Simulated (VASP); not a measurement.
## CoAu4: single point with PBE

The system is CoAu4.

```
Co Au
1.0
     6.06343    0.00000    0.00000
     0.00000    7.01626    0.00000
     0.00000    0.00000    3.97170
Co Au
2 8
Direct
  0.00000 0.00000 0.00000
  0.50000 0.50000 0.50000
  0.24870 0.31230 0.00000
  0.75130 0.68770 0.00000
  0.74870 0.18770 0.50000
  0.25130 0.81230 0.50000
  0.34110 0.12630 0.50000
  0.65890 0.87370 0.50000
  0.84110 0.37370 0.00000
  0.15890 0.62630 0.00000
```

```
Program             : VASP 6.6.1
Task                : single point
Functional          : PBE
Potentials or basis : VASP PAW PBE potentials, release 64 (Co, Au)
Cutoff              : 520 eV
k mesh              : 6 × 5 × 9
Occupations         : fermi-dirac, width 0.1 eV
Spin                : no spin polarisation
```

| Property | Result |
| --- | --- |
| Pressure | 48.2 GPa |
| Largest force | 4.825 eV/Å |
| Band gap on the k mesh | zero (bands 53 and 54 overlap by 0.55 eV) |

Forces in eV/Å, atoms in the order of the input:
```
Co   0.000  0.000  0.000
Co   0.000  0.000  0.000
Au   3.023 -3.761  0.000
Au  -3.023  3.761  0.000
Au   3.023  3.761  0.000
Au  -3.023 -3.761  0.000
Au  -0.577  4.182  0.000
Au   0.577 -4.182  0.000
Au  -0.577 -4.182  0.000
Au   0.577  4.182  0.000
```

Stress tensor (GPa, compression positive):
```
30.38  0.00  0.00
 0.00 78.55  0.00
 0.00  0.00 35.58
```

Levels at points of the mesh, in eV from the Fermi level:
```
           k point  band 50  band 51  band 52  band 53  band 54  band 55  band 56  band 57  band 58  band 59
(0.00, 0.00, 0.00)    -0.31    -0.11    -0.08    -0.04    -0.01     0.13     0.41     1.86     1.86     2.55
(0.50, 0.00, 0.00)    -0.32    -0.23    -0.23    -0.22    -0.22     0.46     0.46     4.07     4.07     4.42
```

It took 8.5 min on 1 × NVIDIA H100 80GB with 1 thread of Intel(R) Xeon(R) Platinum 8481C CPU @ 2.70GHz (Sapphire Rapids), with other jobs on the host, peak memory 1.6 GiB.

Caveat: the cell stands under pressure; spin-orbit coupling is left out, which moves the levels of the heavy elements; the run has no spin polarisation; forces of over 1 eV/Å act on the atoms, so gaps and moduli don't describe the material at rest. Spin polarisation is off, so any magnetic state and its effect on volume and gap are missing.
